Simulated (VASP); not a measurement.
InAs: single point with PBE

The system is InAs.

```xyz
16
Lattice="0.0000 6.0360 6.0360 6.0360 0.0000 6.0360 6.0360 6.0360 0.0000" Properties=species:S:1:pos:R:3 pbc="T T T"
In    0.0000    0.0000    0.0000
In    3.0180    3.0180    0.0000
In    3.0180    0.0000    3.0180
In    6.0360    3.0180    3.0180
In    0.0000    3.0180    3.0180
In    3.0180    6.0360    3.0180
In    3.0180    3.0180    6.0360
In    6.0360    6.0360    6.0360
As    1.5090    1.5090    1.5090
As    4.5270    4.5270    1.5090
As    4.5270    1.5090    4.5270
As    7.5450    4.5270    4.5270
As    1.5090    4.5270    4.5270
As    4.5270    7.5450    4.5270
As    4.5270    4.5270    7.5450
As    7.5450    7.5450    7.5450
```

- Program: VASP 6.6.1
- Task: single point
- Functional: PBE
- Potentials or basis: VASP PAW PBE potentials, release 64 (In_d, As)
- Cutoff: 500 eV
- k mesh: 4 × 4 × 4
- Occupations: fermi-dirac, width 0.05 eV
- Spin: no spin polarisation

- Pressure: 4.4 GPa
- Band gap on the k mesh: zero (filled and empty bands touch)

Levels at points of the mesh, in eV from the Fermi level:
```tsv
k point	band 69	band 70	band 71	band 72	band 73	band 74	band 75	band 76
(0.00, 0.00, 0.00)	-1.04	-0.22	-0.05	-0.05	-0.05	0.92	0.92	0.92
(0.50, 0.00, 0.00)	-0.62	-0.62	-0.62	-0.62	1.21	1.21	2.23	2.23
(0.50, 0.50, 0.00)	-1.10	-1.10	-1.10	-1.10	2.22	2.22	2.56	2.56
```

It took 9.6 min on 1 thread of Intel Xeon 8481C, on a shared host, peak memory 0.69 GiB.

Caveat: the cell stands under pressure; semilocal functionals underestimate gaps, and a narrow one can read as zero; spin-orbit coupling is left out, which moves the levels of the heavy elements.
